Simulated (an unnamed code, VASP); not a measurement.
HfN in VASP and in the unnamed code

INCAR

```
SYSTEM = HfN
PREC = Accurate
ENCUT = 520
EDIFF = 1E-6
ISMEAR = 0
SIGMA = 0.15
LREAL = .FALSE.
LASPH = .TRUE.
NELM = 60
ALGO = Normal
ISIF = 2
LWAVE = .FALSE.
LCHARG = .FALSE.
GGA = CA
NBANDS = 14
```

File KPOINTS:

```
regular mesh
0
G
  18 18 18
  0 0 0
```

File POSCAR:

```
HfN
1.0
    0.0000000000      2.3233347065      2.2339756793
    2.3233347065      0.0000000000      2.2339756793
    2.3233347065      2.3233347065      0.0000000000
Hf N
1 1
Direct
   -0.0007903877      0.0007903877      0.0007903877
    0.5100717301      0.4899282699      0.4899282699
```

Input for the unnamed code:

```yaml
crystal:
  lattice:
    - [0.0, 2.3233347065, 2.2339756793]
    - [2.3233347065, 0.0, 2.2339756793]
    - [2.3233347065, 2.3233347065, 0.0]
  atoms:
    - { symbol: Hf, position: [-0.0007903877, 0.0007903877, 0.0007903877] }
    - { symbol: "N", position: [0.5100717301, 0.4899282699, 0.4899282699] }
basis:
  ecutwfc: 520.0
kpoints:
  mp_grid: { grid: [18, 18, 18] }
hamiltonian:
  xc: lda
  pseudopotentials: { kind: paw, paw: { folder: soft_1 } }
scf:
  occupations: { method: gaussian, width: 0.15 }
output:
  forces: true
  stress: true
  eigenvalues: true
```

Change from the starting cell: mode 4 frozen in at -0.045 Å, equal normal strain along x and y +0.0400.

Alike in both runs: task single point; functional LDA; k mesh 18 × 18 × 18; occupations gaussian, width 0.15 eV; no spin polarisation.

|  | VASP | unnamed code |
| --- | --- | --- |
| version | VASP 6.6.1 | unnamed code |
| potentials or method | VASP PAW LDA potentials, release 64 (Hf_pv, N), cutoff 520 eV | scalar-relativistic, plane waves, PAW |
| valence electrons in the cell | 15 | 31 |

|  | VASP | unnamed code | unnamed code less VASP |
| --- | --- | --- | --- |
| gap on the k mesh at the Fermi level (eV) | none | none | - |
| pressure (GPa) | -20.1 | -18.9 | +1.21 |
| traceless stress, the component that is largest in VASP (GPa) | 10.12 | 10.13 | +0.004 |
| rms of the force components (eV/Å) | 0.229 | 0.227 | -0.0023 |

LDA's correlation is that of Perdew and Zunger in VASP and of Perdew and Wang (1992) in the unnamed code. Atom by atom the forces differ by 0.002 eV/Å (rms over components). A gap of «none» marks a metal or a gap that the smearing closes. VASP's potentials hold 15 valence electrons a cell and the unnamed code's 31, so a difference there can come from the potentials and not from the codes.

Spin-orbit coupling is off throughout.

Run times:

- unnamed code: 86 s of wall time on 1 thread of an Arm Neoverse N1, started by `dft run input.yaml --threads 1 --pin off --max-ram 2048MiB --backend cpu --events-out ev --progress --plain --runs-dir out`.

Each run was timed once on a host shared with other jobs, which can slow it. A run may also have computed things that aren't shown. The unnamed code was a development build. These times show the scale of the cost.
